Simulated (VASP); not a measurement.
Mg2BeN2: relaxation of cell and atoms with PBEsol

Mg2BeN2:

```xyz
5
Lattice="3.3576 0.0000 0.0000 -1.6788 2.9078 0.0000 0.0000 0.0000 5.0881" Properties=species:S:1:pos:R:3 pbc="T T T"
Mg    1.6788    0.9693    4.1340
Mg    0.0000    1.9385    0.9541
Be    0.0000    0.0000    2.5441
N     1.6788    0.9693    1.4437
N     0.0000    1.9385    3.6444
```

```json
{
  "Program": "VASP 6.6.1",
  "Task": "relaxation of cell and atoms",
  "Functional": "PBEsol",
  "Potentials or basis": "VASP PAW PBE potentials, release 64 (Mg, Be, N)",
  "Cutoff": "600 eV",
  "k mesh": "9 × 9 × 6",
  "Occupations": "gaussian, width 0.01 eV",
  "Spin": "no spin polarisation",
  "Dipole correction": "no",
  "Further INCAR settings": "ALGO = Normal; EDIFF = 1e-06; IBRION = 2; EDIFFG = -0.001; NSW = 80; ISIF = 3"
}
```

* Relaxed volume: 9.93 Å³/atom
* Relaxed cell: a = 3.363 Å, b = 3.363 Å, c = 5.068 Å, α = 90.00°, β = 90.00°, γ = 120.00°
* Space group after relaxing (to 0.1 Å): P-3m1 (No. 164)
* Energy gained by relaxing: 0.0 meV/atom
* Ionic steps: 14
* Pressure after relaxing: 0.0 GPa
* Band gap on the k mesh: 1.36 eV

The path:
| step | energy change (eV) | largest force (eV/Å) | pressure (GPa) | volume (Å³) |
| --- | --- | --- | --- | --- |
| 1 | 0.0000 | 0.0122 | 0.06 | 49.68 |
| 2 | -0.0001 | 0.0110 | -0.04 | 49.70 |
| 3 | -0.0001 | 0.0091 | -0.19 | 49.74 |
| 4 | -0.0001 | 0.0046 | -0.15 | 49.72 |
| 5 | -0.0002 | 0.0082 | -0.01 | 49.66 |
| 6 | -0.0002 | 0.0079 | -0.01 | 49.66 |
| 7 | -0.0002 | 0.0022 | -0.08 | 49.69 |
| 8 | -0.0002 | 0.0068 | -0.02 | 49.66 |
| 9 | -0.0002 | 0.0068 | -0.02 | 49.66 |
| 10 | -0.0002 | 0.0039 | -0.01 | 49.65 |
| 11 | -0.0002 | 0.0017 | 0.01 | 49.64 |
| 12 | -0.0002 | 0.0018 | 0.00 | 49.64 |
| 13 | -0.0002 | 0.0019 | -0.01 | 49.64 |
| 14 | -0.0002 | 0.0006 | 0.00 | 49.64 |

Final structure:
```
CELL_PARAMETERS angstrom
3.36294 0.00000 0.00000
-1.68147 2.91239 0.00000
0.00000 0.00000 5.06796
ATOMIC_POSITIONS crystal
Mg 0.66667 0.33333 0.81230
Mg 0.33333 0.66667 0.18770
Be 0.00000 0.00000 0.50000
N 0.66667 0.33333 0.28313
N 0.33333 0.66667 0.71687
```

Levels at points of the mesh, in eV from the valence-band top:
| k point | band 5 | band 6 | band 7 | band 8 | band 9 | band 10 | band 11 | band 12 |
| --- | --- | --- | --- | --- | --- | --- | --- | --- |
| (0.00, 0.00, 0.00) | -1.69 | -1.35 | -1.35 | 0.00 | 1.36 | 3.22 | 6.23 | 6.23 |
| (0.00, 0.00, 0.50) | -1.57 | -1.57 | -1.46 | -1.46 | 2.87 | 4.00 | 6.05 | 6.05 |

Wall time 3 min on 1 thread of Intel(R) Xeon(R) Platinum 8259CL CPU @ 2.50GHz (Skylake/Cascade Lake) (shared host), peak memory 0.22 GiB.

Caveat: the PAW data sets were made with another functional, which shifts forces and pressure a little.
